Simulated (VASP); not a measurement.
Here is a VASP 6.6.1 calculation.

File INCAR:

```
SYSTEM = SF6
PREC = Accurate
ENCUT = 520
EDIFF = 1E-6
ISMEAR = 0
SIGMA = 0.1
LREAL = .FALSE.
LASPH = .TRUE.
NELM = 100
ALGO = Normal
ISIF = 2
LWAVE = .FALSE.
LCHARG = .FALSE.
LDIPOL = .TRUE.
IDIPOL = 3
DIPOL = 0.5 0.5 0.654
GGA = PE
IVDW = 12
NBANDS = 33
```

File KPOINTS:

```
Automatic mesh
0
G
  4 4 1
  0 0 0
```

The input POSCAR:

```
SF6
1.0
    5.4721979616      0.0000000000      0.0000000000
   -1.8240659872      5.1592377156      0.0000000000
    0.0000000000      0.0000000000     25.6280309258
S F
1 6
Direct
    0.8479567617      0.6489835432      0.6544149937
    0.7090467417      0.7403572884      0.6065559983
    0.9855759169      0.5585323883      0.7019316713
    0.5885515758      0.4107168919      0.6648791050
    1.1068651702      0.8871556704      0.6434429127
    0.7500099806      0.8254723794      0.6931012054
    0.9455396484      0.4725531582      0.6153779339
```

Potentials or basis: VASP PAW PBE potentials, release 64 (S, F).

Run with:

```sh
$ cat potpaw_PBE.64/S/POTCAR potpaw_PBE.64/F/POTCAR > POTCAR
$ mpirun -np 1 vasp_std > vasp.out
```

Q: Estimate the dispersion energy per atom.

A: -0.028 eV.

Q: Estimate the gap between the frontier levels.

A: 6.19 eV, direct.

Q: Estimate the largest force.

A: 0.397 eV/Å.

Forces on the atoms (eV/Å):
```
S   -0.130  0.043 -0.373
F    0.097 -0.077  0.154
F    0.062 -0.008  0.035
F   -0.033 -0.003  0.031
F    0.038  0.001  0.051
F   -0.033  0.022  0.052
F   -0.001  0.021  0.050
```

The PBE+D3(BJ) single point behind this (7 atoms in its input) took 9.2 min of wall time on one MPI rank of AMD EPYC 7R43 (Zen 3). The host was shared with other jobs.
